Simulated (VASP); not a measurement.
# Na3Al (Imm2) in VASP: notebook

Runs on Na3Al. Level: PBEsol. Tasks: single point.

All numbers are computed with VASP 6.6.1; they aren't measurements. Logs are shortened: lines on timing, memory, paths and dates and some standing lists are left out, and cuts for length are marked.

## 1. The cell of the first run

The structure is orthorhombic, space group Imm2 (No. 44). The conventional cell has a = 5.421 Å, b = 5.421 Å, c = 7.666 Å, α = 90.00°, β = 90.00°, γ = 90.00°. Na (site symmetry mm2) has 10 Na at 3.32 to 3.86 Å and 4 Al at 3.32 Å within 4.4 Å. Within 4.3 Å of Na (site symmetry mm2) lie 10 Na at 3.31 to 3.86 Å and 4 Al at 3.31 to 3.33 Å. Na (site symmetry mm2) has 8 Na at 3.31 to 3.33 Å and 6 Al at 3.83 Å within 4.3 Å. Within 4.3 Å of Al (site symmetry mm2) lie 14 Na at 3.31 to 3.83 Å.

## 2. Single point, PBEsol

Contents of INCAR:

```
SYSTEM = Na3Al
PREC = Accurate
ENCUT = 520
EDIFF = 1E-6
ISMEAR = -1
SIGMA = 0.1
LREAL = .FALSE.
LASPH = .TRUE.
NELM = 100
ALGO = Normal
ISIF = 2
LWAVE = .FALSE.
LCHARG = .FALSE.
GGA = PS
NBANDS = 20
```

Contents of KPOINTS:

```
regular mesh
0
G
  5 5 5
  0 0 0
```

Contents of POSCAR:

```
Na3Al
1.0
    0.0000000000      3.8330000000      3.8330000000
    3.8330000000      0.0000000000      3.8330000000
    3.8330000000      3.8330000000      0.0000000000
Na Al
3 1
Direct
    0.2500000000      0.2500000000      0.2500000000
    0.7532611531      0.7532611531      0.7467388469
    0.5000000000      0.5000000000      0.5000000000
    0.0000000000      0.0000000000      0.0000000000
```

Potentials or basis: VASP PAW PBE potentials, release 64 (Na_pv, Al).

Command:

```
$ cat potpaw_PBE.64/Na_pv/POTCAR potpaw_PBE.64/Al/POTCAR > POTCAR
$ mpirun -np 1 vasp_std > vasp.out
```

OUTCAR:

```text
SYSTEM = Na3Al
   PREC = Accurate
   ENCUT = 520
   EDIFF = 1E-6
   ISMEAR = -1
   LREAL = .FALSE.
   LASPH = .TRUE.
   NELM = 100
   ISIF = 2
   GGA = PS

 ion  position               nearest neighbor table
   1  0.250  0.250  0.250-
   2  0.753  0.753  0.747-
   3  0.500  0.500  0.500-
   4  0.000  0.000  0.000-

  LATTYP: Found a face centered cubic cell.
 ALAT       =     7.6660000000

  Lattice vectors:

 A1 = (   0.0000000000,   3.8330000000,   3.8330000000)
 A2 = (   3.8330000000,   0.0000000000,   3.8330000000)
 A3 = (   3.8330000000,   3.8330000000,   0.0000000000)

Analysis of symmetry for initial positions (statically):
=====================================================================
 Subroutine PRICEL returns:
 Original cell was already a primitive cell.

 Routine SETGRP: Setting up the symmetry group for a
 face centered cubic supercell.

 Subroutine GETGRP returns: Found  4 space group operations
 (whereof  4 operations were pure point group operations)
 out of a pool of 48 trial point group operations.

The static configuration has the point symmetry C_2v.

Analysis of symmetry for dynamics (positions and initial velocities):
=====================================================================
 Subroutine PRICEL returns:
 Original cell was already a primitive cell.

 Routine SETGRP: Setting up the symmetry group for a
 face centered cubic supercell.

 Subroutine GETGRP returns: Found  4 space group operations
 (whereof  4 operations were pure point group operations)
 out of a pool of 48 trial point group operations.

The dynamic configuration has the point symmetry C_2v.

 Subroutine INISYM returns: Found  4 space group operations
 (whereof  4 operations are pure point group operations),
 and found     1 'primitive' translations

----------------------------------------------------------------------------------------

                                     Primitive cell

  volume of cell :     112.6280

  direct lattice vectors                    reciprocal lattice vectors
     0.000000000  3.833000000  3.833000000    -0.130446126  0.130446126  0.130446126
     3.833000000  0.000000000  3.833000000     0.130446126 -0.130446126  0.130446126
     3.833000000  3.833000000  0.000000000     0.130446126  0.130446126 -0.130446126

  length of vectors
     5.420680585  5.420680585  5.420680585     0.225939317  0.225939317  0.225939317

  position of ions in fractional coordinates (direct lattice)
     0.250000000  0.250000000  0.250000000
     0.753261153  0.753261153  0.746738847
     0.500000000  0.500000000  0.500000000
     0.000000000  0.000000000  0.000000000

  ion indices of the primitive-cell ions
   primitive index   ion index
                 1           1
                 2           2
                 3           3
                 4           4

----------------------------------------------------------------------------------------

 KPOINTS: regular mesh

Automatic generation of k-mesh.
 Grid dimensions read from file:
 generate k-points for:    5    5    5

 Generating k-lattice:

  Cartesian coordinates                     Fractional coordinates (reciprocal lattice)
    -0.026089225  0.026089225  0.026089225     0.200000000  0.000000000  0.000000000
     0.026089225 -0.026089225  0.026089225     0.000000000  0.200000000  0.000000000
     0.026089225  0.026089225 -0.026089225     0.000000000  0.000000000  0.200000000

  Length of vectors
     0.045187863  0.045187863  0.045187863

  Shift w.r.t. Gamma in fractional coordinates (k-lattice)
     0.000000000  0.000000000  0.000000000

 Subroutine IBZKPT returns following result:
 ===========================================

 Found     27 irreducible k-points:

 Following reciprocal coordinates:
            Coordinates               Weight
  0.000000  0.000000  0.000000      1.000000
  0.200000  0.000000  0.000000      4.000000
  0.000000  0.000000  0.200000      4.000000
  0.400000  0.000000  0.000000      4.000000
  0.000000  0.000000  0.400000      4.000000
  0.200000  0.200000  0.000000      2.000000
[... 16 lines left out ...]
  0.400000  0.400000 -0.200000      2.000000
 -0.400000  0.400000  0.200000      8.000000
 [... further k-points ...]
   k-points           NKPTS =     27   k-points in BZ     NKDIM =     27   number of bands    NBANDS=     20
   number of dos      NEDOS =    301   number of ions     NIONS =      4
   total plane-waves  NPLWV =  64000
   dimension x,y,z NGX =    40 NGY =   40 NGZ =   40
   dimension x,y,z NGXF=    80 NGYF=   80 NGZF=   80
   ions per type =               3   1
   NGX,Y,Z   is equivalent  to a cutoff of  12.27, 12.27, 12.27 a.u.
   NGXF,Y,Z  is equivalent  to a cutoff of  24.54, 24.54, 24.54 a.u.
 SYSTEM =  Na3Al
   PREC   = accura    normal or accurate (medium, high low for compatibility)
   ISTART =      0    job   : 0-new  1-cont  2-samecut
   ICHARG =      2    charge: 1-file 2-atom 10-const
   ISPIN  =      1    spin polarized calculation?
   LNONCOLLINEAR =      F non collinear calculations
   LSORBIT =      F    spin-orbit coupling
   LASPH  =      T    aspherical Exc in radial PAW
   ENCUT  =  520.0 eV  38.22 Ry    6.18 a.u.  10.08 10.08 10.08*2*pi/ulx,y,z
   NELM   =    100;   NELMIN=  2; NELMDL= -5     # of ELM steps
   EDIFF  = 0.1E-05   stopping-criterion for ELM
   LREAL  =      F    real-space projection
   EDIFFG = 0.1E-04   stopping-criterion for IOM
   NSW    =      0    number of steps for IOM
   IBRION =     -1    ionic relax: 0-MD 1-quasi-New 2-CG
   NFREE  =      0    steps in history (QN), initial steepest desc. (CG)
   ISIF   =      2    stress and relaxation
   ISYM   =      2    0-nonsym 1-usesym 2-fastsym
   POTIM  = 0.5000    time-step for ionic-motion
   TEBEG  =    0.0;   TEEND  =   0.0 temperature during run
   PSTRESS=    0.0 pullay stress
   NELECT =      24.0000    total number of electrons
   NUPDOWN=      -1.0000    fix difference up-down
   EMIN   =  10.00;   EMAX   =-10.00  energy-range for DOS
   EFERMI =   0.00;   METHOD = LEGACY
   ISMEAR =    -1;   SIGMA  =   0.10  broadening in eV -4-tet -1-fermi 0-gaus
   EFERMI_NEDOS =   21; number of points for ismear=-14 and -15
   IALGO  =     38    algorithm
   IMIX   =      4    mixing-type and parameters
     AMIX     =   0.40;   BMIX     =  1.00
     AMIX_MAG =   1.60;   BMIX_MAG =  1.00
  volume/ion in A,a.u.               =      28.16       190.01
  Fermi-wavevector in a.u.,A,eV,Ry     =   0.977829  1.847830 13.009215  0.956150
  Thomas-Fermi vector in A             =   2.108557
   LORBIT       =      0    0 simple, 1 ext, 2 COOP (PROOUT), +10 PAW based schemes
   GGA     = PS    functional components
   LHFCALC =     F    Hartree Fock is set to
   AEXX    =    0.0000 exact exchange contribution
   IVDW    =     0    specifies the selected vdW correction
   LEPSILON=     F    determine dielectric tensor
   LRPA    =     F    only Hartree local field effects (RPA)
 non-spin polarized calculation
  energy-cutoff  :      520.00
  volume of cell :      112.63
 maximum number of plane-waves:      3071
   NGX = 21   NGY = 21   NGZ = 21

 number of electron      23.9999993 magnetization

 Free energy of the ion-electron system (eV)
  ---------------------------------------------------
  ext. energy  EPLUGINS =         0.00000000
  ---------------------------------------------------
  free energy    TOTEN  =        -7.57781527 eV

  energy without entropy =       -7.50479292  energy(sigma->0) =       -7.54130409

 E-fermi :   1.3919     XC(G=0):  -7.5555

 val. band max:        1.3859506058   @ k =   0.4000   0.4000  -0.2000
 cond. band min:       1.6666346893   @ k =   0.4000   0.2000   0.0000
 fundamental gap:      0.2806840835
 Fermi energy:         1.3918575708

 k-point     1 :       0.0000    0.0000    0.0000
  band No.  band energies     occupation
      1     -23.1666      2.00000
      2     -23.1657      2.00000
      3     -23.1649      2.00000
      4     -22.7232      2.00000
      5     -22.7227      2.00000
      6     -22.7222      2.00000
[... 12 lines left out ...]
     19       6.2786      0.00000
     20       6.9065      0.00000

 k-point     2 :       0.2000    0.0000    0.0000
  band No.  band energies     occupation
      1     -23.1667      2.00000
      2     -23.1659      2.00000
      3     -23.1651      2.00000
      4     -22.7217      2.00000
      5     -22.7212      2.00000
      6     -22.7208      2.00000
[... 12 lines left out ...]
     19       5.6431      0.00000
     20       6.4818      0.00000

 k-point     3 :       0.0000    0.0000    0.2000
  band No.  band energies     occupation
      1     -23.1668      2.00000
      2     -23.1659      2.00000
      3     -23.1650      2.00000
      4     -22.7219      2.00000
      5     -22.7213      2.00000
      6     -22.7206      2.00000
[... 12 lines left out ...]
     19       5.6326      0.00000
     20       6.4892      0.00000

 k-point     4 :       0.4000    0.0000    0.0000
  band No.  band energies     occupation
      1     -23.1670      2.00000
      2     -23.1662      2.00000
      3     -23.1654      2.00000
      4     -22.7185      2.00000
      5     -22.7178      2.00000
      6     -22.7174      2.00000
[... 12 lines left out ...]
     19       7.0898      0.00000
     20       7.6022      0.00000

 k-point     5 :       0.0000    0.0000    0.4000
  band No.  band energies     occupation
      1     -23.1671      2.00000
      2     -23.1662      2.00000
      3     -23.1653      2.00000
      4     -22.7184      2.00000
      5     -22.7181      2.00000
      6     -22.7174      2.00000
[... 12 lines left out ...]
     19       7.0841      0.00000
     20       7.5984      0.00000

 k-point     6 :       0.2000    0.2000    0.0000
  band No.  band energies     occupation
      1     -23.1670      2.00000
      2     -23.1655      2.00000
      3     -23.1653      2.00000
      4     -22.7231      2.00000
      5     -22.7221      2.00000
      6     -22.7174      2.00000
[... 12 lines left out ...]
     19       6.6755      0.00000
     20       7.5095      0.00000

 k-point     7 :       0.0000    0.2000    0.2000
  band No.  band energies     occupation
      1     -23.1667      2.00000
      2     -23.1662      2.00000
      3     -23.1649      2.00000
      4     -22.7226      2.00000
      5     -22.7226      2.00000
      6     -22.7173      2.00000
[... 12 lines left out ...]
     19       6.6757      0.00000
     20       7.5169      0.00000
[... 277 lines left out ...]
 k-point    20 :       0.0000    0.4000    0.4000
  band No.  band energies     occupation
      1     -23.1673      2.00000
      2     -23.1670      2.00000
      3     -23.1648      2.00000
      4     -22.7251      2.00000
      5     -22.7223      2.00000
      6     -22.7222      2.00000
[... 12 lines left out ...]
     19       7.8261      0.00000
     20       9.3896      0.00000

 k-point    21 :      -0.4000    0.4000    0.0000
  band No.  band energies     occupation
      1     -23.1677      2.00000
      2     -23.1661      2.00000
      3     -23.1654      2.00000
      4     -22.7261      2.00000
      5     -22.7219      2.00000
      6     -22.7205      2.00000
[... 12 lines left out ...]
     19       7.5606      0.00000
     20       9.4354      0.00000

 k-point    22 :       0.0000   -0.4000    0.4000
  band No.  band energies     occupation
      1     -23.1673      2.00000
      2     -23.1669      2.00000
      3     -23.1651      2.00000
      4     -22.7261      2.00000
      5     -22.7215      2.00000
      6     -22.7209      2.00000
[... 12 lines left out ...]
     19       7.5608      0.00000
     20       9.4327      0.00000

 k-point    23 :       0.4000    0.4000   -0.2000
  band No.  band energies     occupation
      1     -23.1678      2.00000
      2     -23.1661      2.00000
      3     -23.1654      2.00000
      4     -22.7260      2.00000
      5     -22.7214      2.00000
      6     -22.7211      2.00000
[... 12 lines left out ...]
     19       7.5601      0.00000
     20       9.4303      0.00000

 k-point    24 :      -0.4000    0.4000    0.2000
  band No.  band energies     occupation
      1     -23.1676      2.00000
      2     -23.1658      2.00000
      3     -23.1658      2.00000
      4     -22.7245      2.00000
      5     -22.7228      2.00000
      6     -22.7175      2.00000
[... 12 lines left out ...]
     19       7.3829      0.00000
     20       9.1067      0.00000

 [... further k-points ...]

------------------------ aborting loop because EDIFF is reached ----------------------------------------

  FORCE on cell =-STRESS in cart. coord.  units (eV):
  Direction    XX          YY          ZZ          XY          YZ          ZX
  --------------------------------------------------------------------------------------
  -------------------------------------------------------------------------------------
  Total       -0.1867646     -0.1867646     -0.1875386     -0.0098525      0.0000000      0.0000000
  in kB       -2.6567986     -2.6567986     -2.6678091     -0.1401561      0.0000000      0.0000000
  external PRESSURE =      -2.6604688 kB  Pullay stress =       0.0000000 kB

 VOLUME and BASIS-vectors are now :
 -----------------------------------------------------------------------------
  energy-cutoff  :      520.00
  volume of cell :      112.63
      direct lattice vectors                 reciprocal lattice vectors
     0.000000000  3.833000000  3.833000000    -0.130446126  0.130446126  0.130446126
     3.833000000  0.000000000  3.833000000     0.130446126 -0.130446126  0.130446126
     3.833000000  3.833000000  0.000000000     0.130446126  0.130446126 -0.130446126

 POSITION                                       TOTAL-FORCE (eV/Angst)
 -----------------------------------------------------------------------------------
      1.91650      1.91650      1.91650        -0.000000     -0.000000      0.005036
      5.74950      5.74950      5.77450        -0.000000     -0.000000     -0.034049
      3.83300      3.83300      3.83300        -0.000000     -0.000000      0.013034
      0.00000      0.00000      0.00000         0.000000      0.000000      0.015979
 -----------------------------------------------------------------------------------
    total drift:                               -0.000000     -0.000000      0.000945

  FREE ENERGIE OF THE ION-ELECTRON SYSTEM (eV)
  ---------------------------------------------------
  free  energy   TOTEN  =        -7.5778152711 eV

  energy  without entropy=       -7.5047929188  energy(sigma->0) =       -7.54130409
```

Run time: 50 s. Hardware: 1 thread of Intel Xeon 6975P-C, shared host; peak memory 0.25 GiB.

What came out:

| Property | Result |
| --- | --- |
| Free energy | -7.5778 eV |
| Pressure | -0.3 GPa |
| Largest force | 0.034 eV/Å |
| Band gap on the k mesh | zero (band 12 reaches 2.52 eV, above the bottom of band 13 at 0.96 eV) |

Forces on the atoms (eV/Å):
```
Na   0.000  0.000  0.005
Na   0.000  0.000 -0.034
Na   0.000  0.000  0.013
Al   0.000  0.000  0.016
```

Caveat: the PAW data sets were made with another functional, which shifts forces and pressure a little.

## 3. Single point, PBEsol

Contents of INCAR:

```
SYSTEM = Na3Al
ALGO = Normal
EDIFF = 1E-6
ENCUT = 520
GGA = PS
ISIF = 2
ISMEAR = -1
LASPH = .TRUE.
LCHARG = .FALSE.
LREAL = .FALSE.
LWAVE = .FALSE.
NBANDS = 20
NELM = 80
PREC = Accurate
SIGMA = 0.1
```

Contents of KPOINTS:

```
k-points
0
G
  5 5 5
  0 0 0
```

Changes to POSCAR since step 2:

```diff
@@ -9,3 +9,3 @@
     0.2500000000      0.2500000000      0.2500000000
-    0.7532611531      0.7532611531      0.7467388469
+    0.7565223063      0.7565223063      0.7434776937
     0.5000000000      0.5000000000      0.5000000000
```

Potentials or basis: VASP PAW PBE potentials, release 64 (Na_pv, Al).

Command:

```
$ cat potpaw_PBE.64/Na_pv/POTCAR potpaw_PBE.64/Al/POTCAR > POTCAR
$ mpirun -np 1 vasp_std > vasp.out
```

It took 48 s on 1 thread of Intel Xeon 6975P-C, shared host; peak memory 0.25 GiB.

The run converged. Its results:

```
Free energy            : -7.5765 eV
Pressure               : -0.3 GPa
Largest force          : 0.070 eV/Å
Band gap on the k mesh : zero (band 12 reaches 2.52 eV, above the bottom of band 13 at 0.95 eV)
```

Forces on the atoms (eV/Å):
```
Na   0.000  0.000  0.011
Na   0.000  0.000 -0.070
Na   0.000  0.000  0.027
Al   0.000  0.000  0.032
```

Levels at points of the mesh, in eV from the Fermi level:
| k point | band 10 | band 11 | band 12 | band 13 | band 14 | band 15 |
| --- | --- | --- | --- | --- | --- | --- |
| (0.00, 0.00, 0.00) | -5.40 | 1.11 | 1.12 | 1.14 | 1.62 | 3.25 |

Caveat: the PAW data sets were made with another functional, which shifts forces and pressure a little.
